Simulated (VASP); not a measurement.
The system is BAs.

```
B As
1.0
     0.00000    2.39187    2.39187
     2.39187    0.00000    2.39187
     2.39187    2.39187    0.00000
B As
1 1
Direct
  0.00000 0.00000 0.00000
  0.25000 0.25000 0.25000
```

Base run:

- Program: VASP 6.6.1
- Functional: PBE
- Potentials or basis: VASP PAW PBE potentials, release 64 (B, As)
- Cutoff: 500 eV
- k mesh: 6 × 6 × 6
- Occupations: gaussian, width 0.01 eV
- Spin: no spin polarisation

Its results: band gap on the k mesh 1.28 eV, indirect (least direct gap 3.27 eV); pressure 2.9 GPa.

Question: The run is repeated on the same cell with these changes: functional from PBE to PBEsol. What comes out?

Answer: Band gap on the k mesh 1.18 eV, indirect (least direct gap 3.23 eV); pressure -0.5 GPa.

PBEsol binds more tightly than PBE, so the same cell stands under less pressure.

Caveats: the PAW data sets were made with another functional, which shifts forces and pressure a little (some runs).

A k mesh can miss the band edges.

Wall-clock times with 2 atoms in the input: PBEsol single point, 4.8 s; PBE single point, 5.3 s. They ran on one MPI rank of Intel Xeon Platinum 8375C (Ice Lake). The times give a sense of scale, and aren't a controlled comparison. The hosts were shared with other jobs, which can slow a run.
